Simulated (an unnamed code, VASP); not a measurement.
Two plane-wave programs on Al3Cu2

```xyz
5
Lattice="4.1430 0.0000 0.0000 -2.0715 3.5879 0.0000 0.0000 0.0000 5.0400" Properties=species:S:1:pos:R:3 pbc="T T T"
Al    0.0000    0.0000    0.0000
Al    0.0000    2.3920    3.2695
Al    2.0715    1.1960    1.7705
Cu    0.0000    2.3920    0.8047
Cu    2.0715    1.1960    4.2353
```

Alike in both runs: task single point; functional LDA; k mesh 12 × 12 × 8; occupations gaussian, width 0.1 eV; no spin polarisation.

|  | VASP | unnamed code |
| --- | --- | --- |
| version | VASP 6.6.1 | unnamed code |
| potentials or method | VASP PAW LDA potentials, release 64 (Al, Cu), cutoff 520 eV | scalar-relativistic, plane waves, PAW |
| valence electrons in the cell | 31 | 47 |

|  | VASP | unnamed code | unnamed code less VASP |
| --- | --- | --- | --- |
| gap on the k mesh at the Fermi level (eV) | none | none | - |
| pressure (GPa) | -6.1 | -6.7 | -0.54 |
| traceless stress, the component that is largest in VASP (GPa) | -0.12 | -0.15 | -0.026 |
| rms of the force components (eV/Å) | 0.031 | 0.031 | +0.0007 |

LDA's correlation is that of Perdew and Zunger in VASP and of Perdew and Wang (1992) in the unnamed code. Atom by atom the forces differ by 0.004 eV/Å (rms over components). A gap of «none» marks a metal or a gap that the smearing closes. VASP's potentials hold 31 valence electrons a cell and the unnamed code's 47, so a difference there can come from the potentials and not from the codes.

How long it took:

|  | VASP | unnamed code |
| --- | --- | --- |
| wall time | not given | 86 s |
| run on | 1 core | 1 thread |
| processor | Intel Xeon 6975P-C (Granite Rapids) | Arm Neoverse V2 |
| launch command | `mpirun -np 1 vasp_std > vasp.out` | `dft run input.yaml --threads 1 --pin off --max-ram 2560MiB --backend cpu --events-out ev --progress --plain --runs-dir out` |

Each time is that of a single run on a shared host, so it is rough. A run may also have computed things that aren't shown. The unnamed code was a development build.
